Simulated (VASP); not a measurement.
Crystal: B3N2Cl.

```xyz
6
Lattice="2.4069 0.0000 0.0000 0.0000 2.4069 0.0000 0.0000 0.0000 11.5361" Properties=species:S:1:pos:R:3 pbc="T T T"
B     1.2034    1.2034    4.0336
B     1.2034    1.2034    5.7681
B     1.2034    1.2034    7.5025
N     0.0000    0.0000    3.8301
N     0.0000    0.0000    7.7060
Cl    0.0000    0.0000    0.0000
```

The cell was generated, and may not be a known phase.

| Item | Value |
| --- | --- |
| Program | VASP 6.6.1 |
| Task | relaxation of cell and atoms |
| Functional | PBE |
| Potentials or basis | VASP PAW PBE potentials, release 64 (B, N, Cl) |
| Cutoff | 600 eV |
| k mesh | 16 × 16 × 4 |
| Occupations | gaussian, width 0.1 eV |
| Spin | no spin polarisation |

At the start: pressure -0.6 GPa; volume 11.14 Å³/atom.

**Question.** How do energy, volume and symmetry change on relaxing?

**Answer.** Over 26 steps the energy falls by 2.4 meV/atom and the volume is 11.66 Å³/atom (+4.7 %); space group P4/mmm (No. 123, to 0.1 Å) before and after.

The path:
```csv
step,energy change (eV),largest force (eV/Å),pressure (GPa),volume (Å³)
1,0.0000,0.1819,-0.61,66.83
2,-0.0097,0.0669,0.88,66.42
3,-0.0097,0.0632,0.92,66.40
4,-0.0114,0.0261,-0.11,66.93
5,-0.0115,0.0162,0.03,66.86
6,-0.0115,0.0153,0.02,66.88
7,-0.0117,0.0194,0.01,66.96
8,-0.0119,0.0276,-0.03,67.10
9,-0.0120,0.0543,-0.09,67.39
10,-0.0120,0.0543,-0.08,67.39
11,-0.0121,0.0540,-0.08,67.41
12,-0.0122,0.0535,-0.06,67.45
13,-0.0123,0.0525,-0.04,67.52
14,-0.0127,0.0506,0.01,67.67
15,-0.0132,0.0470,0.12,67.97
16,-0.0137,0.0405,0.34,68.56
17,-0.0132,0.0539,0.82,69.75
18,-0.0137,0.0390,0.52,68.97
19,-0.0141,0.0228,0.34,69.28
20,-0.0144,0.0260,-0.04,69.90
21,-0.0144,0.0261,-0.02,69.86
22,-0.0143,0.0245,0.16,69.57
23,-0.0144,0.0256,0.01,69.81
24,-0.0144,0.0257,0.00,69.84
25,-0.0144,0.0172,0.00,69.87
26,-0.0145,0.0020,-0.01,69.94
```

Final structure:
```yaml
crystal:
  lattice:
    - [2.39419, 0.00000, 0.00000]
    - [0.00000, 2.39419, 0.00000]
    - [0.00000, 0.00000, 12.20194]
  atoms:
    - { symbol: B, position: [0.50000, 0.50000, 0.35638] }
    - { symbol: B, position: [0.50000, 0.50000, 0.50000] }
    - { symbol: B, position: [0.50000, 0.50000, 0.64362] }
    - { symbol: N, position: [0.00000, 0.00000, 0.33842] }
    - { symbol: N, position: [0.00000, 0.00000, 0.66158] }
    - { symbol: Cl, position: [0.00000, 0.00000, 0.00000] }
```

Caveat: this functional lacks dispersion, which binds layers or chains, so the pressure and a relaxed spacing across them are unreliable.

The PBE cell relaxation behind this (6 atoms in its input) took 46 min (wall time) on one MPI rank of Intel Xeon 6975P-C (Granite Rapids). The command was `mpirun -np 1 vasp_std > vasp.out`. The host was shared with other jobs, which can slow a run.
